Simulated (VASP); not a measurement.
# Sb in VASP: single point with LDA

Aim: the single point of Sb with LDA.

Everything below comes from runs of VASP 6.6.1. Logs are shortened: lines on timing, memory, paths and dates and some standing lists are left out, and cuts for length are marked.

## Step 1: The cell of the first run

The cell holds a single atom in a box, 1 atom: a = 14.000 Å, b = 14.400 Å, c = 14.800 Å, α = 90.00°, β = 90.00°, γ = 90.00°.

## Step 2: Single point, LDA, collinear spin

File INCAR:

```
PREC = Accurate
ENCUT = 400
EDIFF = 1E-6
ISMEAR = -1
SIGMA = 0.01
LREAL = F
LASPH = T
NELM = 200
ALGO = Normal
ISIF = 2
LWAVE = F
LCHARG = F
ISPIN = 2
MAGMOM = 3
LORBIT = 11
GGA = CA
NBANDS = 12
ISYM = 0
GGA_COMPAT = F
```

File KPOINTS:

```
regular mesh
0
Gamma
  1 1 1
```

File POSCAR:

```
Sb
1.0
   14.0000000000      0.0000000000      0.0000000000
    0.0000000000     14.4000000000      0.0000000000
    0.0000000000      0.0000000000     14.8000000000
Sb
1
Direct
    0.5000000000      0.5000000000      0.5000000000
```

Potentials or basis: VASP PAW LDA potentials, release 64 (Sb).

Command:

```bash
> cat potpaw_LDA.64/Sb/POTCAR > POTCAR
> mpirun -np 1 vasp_gam > vasp.out
```

OUTCAR:

```text
PREC = Accurate
   ENCUT = 400
   EDIFF = 1E-6
   ISMEAR = -1
   LREAL = F
   LASPH = T
   NELM = 200
   ISIF = 2
   ISPIN = 2
   LORBIT = 11
   GGA = CA
   ISYM = 0

 ion  position               nearest neighbor table
   1  0.500  0.500  0.500-

IMPORTANT INFORMATION: All symmetrisations will be switched off!
NOSYMM: (Re-)initialisation of all symmetry stuff for point group C_1.

----------------------------------------------------------------------------------------

                                     Primitive cell

  volume of cell :    2983.6800

  direct lattice vectors                    reciprocal lattice vectors
    14.000000000  0.000000000  0.000000000     0.071428571  0.000000000  0.000000000
     0.000000000 14.400000000  0.000000000     0.000000000  0.069444444  0.000000000
     0.000000000  0.000000000 14.800000000     0.000000000  0.000000000  0.067567568

  length of vectors
    14.000000000 14.400000000 14.800000000     0.071428571  0.069444444  0.067567568

  position of ions in fractional coordinates (direct lattice)
     0.500000000  0.500000000  0.500000000

  ion indices of the primitive-cell ions
   primitive index   ion index
                 1           1

----------------------------------------------------------------------------------------

 KPOINTS: regular mesh

Automatic generation of k-mesh.
 Grid dimensions read from file:
 generate k-points for:    1    1    1

 Generating k-lattice:

  Cartesian coordinates                     Fractional coordinates (reciprocal lattice)
     0.071428571  0.000000000  0.000000000     1.000000000  0.000000000  0.000000000
     0.000000000  0.069444444  0.000000000     0.000000000  1.000000000  0.000000000
     0.000000000  0.000000000  0.067567568     0.000000000  0.000000000  1.000000000

  Length of vectors
     0.071428571  0.069444444  0.067567568

  Shift w.r.t. Gamma in fractional coordinates (k-lattice)
     0.000000000  0.000000000  0.000000000

 Subroutine IBZKPT returns following result:
 ===========================================

 Found      1 irreducible k-points:

 Following reciprocal coordinates:
            Coordinates               Weight
  0.000000  0.000000  0.000000      1.000000
   k-points           NKPTS =      1   k-points in BZ     NKDIM =      1   number of bands    NBANDS=     12
   number of dos      NEDOS =    301   number of ions     NIONS =      1
   total plane-waves  NPLWV = 903168
   dimension x,y,z NGX =    96 NGY =   96 NGZ =   98
   dimension x,y,z NGXF=   192 NGYF=  192 NGZF=  196
   ions per type =               1
   NGX,Y,Z   is equivalent  to a cutoff of  11.40, 11.08, 11.01 a.u.
   NGXF,Y,Z  is equivalent  to a cutoff of  22.80, 22.17, 22.02 a.u.
 SYSTEM =  unknown system
   PREC   = accura    normal or accurate (medium, high low for compatibility)
   ISTART =      0    job   : 0-new  1-cont  2-samecut
   ICHARG =      2    charge: 1-file 2-atom 10-const
   ISPIN  =      2    spin polarized calculation?
   LNONCOLLINEAR =      F non collinear calculations
   LSORBIT =      F    spin-orbit coupling
   LASPH  =      T    aspherical Exc in radial PAW
   ENCUT  =  400.0 eV  29.40 Ry    5.42 a.u.  22.83 23.48 24.14*2*pi/ulx,y,z
   NELM   =    200;   NELMIN=  2; NELMDL= -5     # of ELM steps
   EDIFF  = 0.1E-05   stopping-criterion for ELM
   LREAL  =      F    real-space projection
   EDIFFG = 0.1E-04   stopping-criterion for IOM
   NSW    =      0    number of steps for IOM
   IBRION =     -1    ionic relax: 0-MD 1-quasi-New 2-CG
   NFREE  =      0    steps in history (QN), initial steepest desc. (CG)
   ISIF   =      2    stress and relaxation
   ISYM   =      0    0-nonsym 1-usesym 2-fastsym
   POTIM  = 0.5000    time-step for ionic-motion
   TEBEG  =    0.0;   TEEND  =   0.0 temperature during run
   PSTRESS=    0.0 pullay stress
   NELECT =       5.0000    total number of electrons
   NUPDOWN=      -1.0000    fix difference up-down
   EMIN   =  10.00;   EMAX   =-10.00  energy-range for DOS
   EFERMI =   0.00;   METHOD = LEGACY
   ISMEAR =    -1;   SIGMA  =   0.01  broadening in eV -4-tet -1-fermi 0-gaus
   EFERMI_NEDOS =   21; number of points for ismear=-14 and -15
   IALGO  =     38    algorithm
   IMIX   =      4    mixing-type and parameters
     AMIX     =   0.40;   BMIX     =  1.00
     AMIX_MAG =   1.60;   BMIX_MAG =  1.00
  volume/ion in A,a.u.               =    2983.68     20134.87
  Fermi-wavevector in a.u.,A,eV,Ry     =   0.194453  0.367462  0.514462  0.037812
  Thomas-Fermi vector in A             =   0.940288
   LORBIT       =     11    0 simple, 1 ext, 2 COOP (PROOUT), +10 PAW based schemes
   GGA     = CA    functional components
   LHFCALC =     F    Hartree Fock is set to
   AEXX    =    0.0000 exact exchange contribution
   IVDW    =     0    specifies the selected vdW correction
   LEPSILON=     F    determine dielectric tensor
   LRPA    =     F    only Hartree local field effects (RPA)
 spin polarized calculation
  energy-cutoff  :      400.00
  volume of cell :     2983.68
 maximum number of plane-waves:     27122
 NGX is ok and might be reduce to    90

 number of electron       5.0000000 magnetization       3.0000000

 Free energy of the ion-electron system (eV)
  ---------------------------------------------------
  ext. energy  EPLUGINS =         0.00000000
  ---------------------------------------------------
  free energy    TOTEN  =        -1.08354626 eV

  energy without entropy =       -1.08354626  energy(sigma->0) =       -1.08354626

 E-fermi :  -5.1148     XC(G=0):  -0.3663

 val. band max:       -5.3780728834   @ k =   0.0000   0.0000   0.0000
 cond. band min:      -3.8717176538   @ k =   0.0000   0.0000   0.0000
 fundamental gap:      1.5063552296
 Fermi energy:        -5.1147823572

 spin component 1

 k-point     1 :       0.0000    0.0000    0.0000
  band No.  band energies     occupation
      1     -13.4090      1.00000
      2      -5.3781      1.00000
      3      -5.3781      1.00000
      4      -5.3781      1.00000
      5      -0.4676      0.00000
      6       0.3672      0.00000
      7       0.5282      0.00000
      8       0.5588      0.00000
      9       0.5835      0.00000
     10       0.5927      0.00000
     11       0.6073      0.00000
     12       0.9065      0.00000
 Fermi energy:        -5.1147823572

 spin component 2

 k-point     1 :       0.0000    0.0000    0.0000
  band No.  band energies     occupation
      1     -11.9389      1.00000
      2      -3.8717      0.00000
      3      -3.8717      0.00000
      4      -3.8717      0.00000
      5      -0.2304      0.00000
      6       0.4819      0.00000
      7       0.6219      0.00000
      8       0.6567      0.00000
      9       0.6631      0.00000
     10       0.6951      0.00000
     11       0.6992      0.00000
     12       1.1479      0.00000

------------------------ aborting loop because EDIFF is reached ----------------------------------------

  FORCE on cell =-STRESS in cart. coord.  units (eV):
  Direction    XX          YY          ZZ          XY          YZ          ZX
  --------------------------------------------------------------------------------------
  -------------------------------------------------------------------------------------
  Total       -0.0019528     -0.0019489     -0.0019596      0.0000000     -0.0000000     -0.0000000
  in kB       -0.0010486     -0.0010465     -0.0010523      0.0000000     -0.0000000     -0.0000000
  external PRESSURE =      -0.0010491 kB  Pullay stress =       0.0000000 kB

 VOLUME and BASIS-vectors are now :
 -----------------------------------------------------------------------------
  energy-cutoff  :      400.00
  volume of cell :     2983.68
      direct lattice vectors                 reciprocal lattice vectors
    14.000000000  0.000000000  0.000000000     0.071428571  0.000000000  0.000000000
     0.000000000 14.400000000  0.000000000     0.000000000  0.069444444  0.000000000
     0.000000000  0.000000000 14.800000000     0.000000000  0.000000000  0.067567568

 POSITION                                       TOTAL-FORCE (eV/Angst)
 -----------------------------------------------------------------------------------
      7.00000      7.20000      7.40000        -0.000000     -0.000000     -0.000000
 -----------------------------------------------------------------------------------
    total drift:                               -0.000000     -0.000000     -0.000000

  FREE ENERGIE OF THE ION-ELECTRON SYSTEM (eV)
  ---------------------------------------------------
  free  energy   TOTEN  =        -1.0835462640 eV

  energy  without entropy=       -1.0835462640  energy(sigma->0) =       -1.08354626

 total charge

# of ion       s       p       d       tot
------------------------------------------
    1        1.247   1.081   0.000   2.328

 magnetization (x)

# of ion       s       p       d       tot
------------------------------------------
    1        0.000   1.081  -0.000   1.081
```

Run time: 2.7 min. Hardware: 1 thread of Intel Xeon 8481C, shared host; peak memory 1.1 GiB.

What came out:

```yaml
Free_energy: -1.0835 eV
Pressure: 0.0 GPa
Band_gap_on_the_k_mesh: 1.51 eV
Net_moment: 3.00 μB per cell
Site_moments: Sb +1.08 μB
Valence_electrons_inside_the_program's_atomic_spheres: Sb 2.33
```

Caveat: spin-orbit coupling is left out, which moves the levels of the heavy elements.
